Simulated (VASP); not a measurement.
Write the native input for VASP 6.6.1 that does the following.

- Task: single point
- Functional: PBE
- Potentials or basis: VASP PAW PBE potentials, release 64 (Ca_sv, Ru_pv)
- Cutoff: 500 eV
- k mesh: 6 × 6 × 4
- Occupations: gaussian, width 0.1 eV
- Spin: no spin polarisation
- Dipole correction: no
- Further INCAR settings: ALGO = Normal; EDIFF = 1e-06; NBANDS = 19

The structure of CaRu lies in POSCAR:

```
CaRu
1.0
    3.1289053093     -0.0000000027      0.0000000000
   -1.5644526523      2.7097114852      0.0000000000
    0.0000000000      0.0000000000      4.6165690457
Ca Ru
1 1
Direct
    0.3333333333      0.6666666667      0.0000000000
    0.6666666667      0.3333333333      0.5000000000
```

One way to write it, as run:

INCAR

```
ALGO     = Normal         # electronic algorithm
EDIFF    = 1E-6           # SCF threshold, eV
ENCUT    = 500            # plane-wave cutoff, eV
GGA      = PE             # functional
GGA_COMPAT= False        
ISIF     = 2              # what is computed and relaxed
ISMEAR   = 0              # smearing method
LASPH    = True           # aspherical terms in the spheres
LCHARG   = True           # write CHGCAR
LELF     = True           # ELF
LREAL    = False          # projectors in reciprocal space
LVHAR    = True         
LWAVE    = False          # write WAVECAR
NBANDS   = 19             # bands
NELM     = 120            # most SCF steps
PREC     = Accurate       # precision mode
SIGMA    = 0.1            # smearing width, eV
```

KPOINTS

```
k-points
0
Gamma
  6 6 4
```

Potentials or basis: VASP PAW PBE potentials, release 64 (Ca_sv, Ru_pv).

Run with:

```console
$ cat potpaw_PBE.64/Ca_sv/POTCAR potpaw_PBE.64/Ru_pv/POTCAR > POTCAR
$ mpirun -np 1 vasp_std > vasp.out
```

It gave:

| Quantity | Value |
| --- | --- |
| Pressure | 0.2 GPa |
| Band gap on the k mesh | zero (bands 12 and 13 overlap by 0.90 eV) |

Caveat: the k points lie up to 0.39 Å⁻¹ apart, too coarse for converged energies and pressures of a metal.

It took 15 s on 1 thread of Intel(R) Xeon(R) Processor (Emerald Rapids) (shared host), peak memory 0.16 GiB.
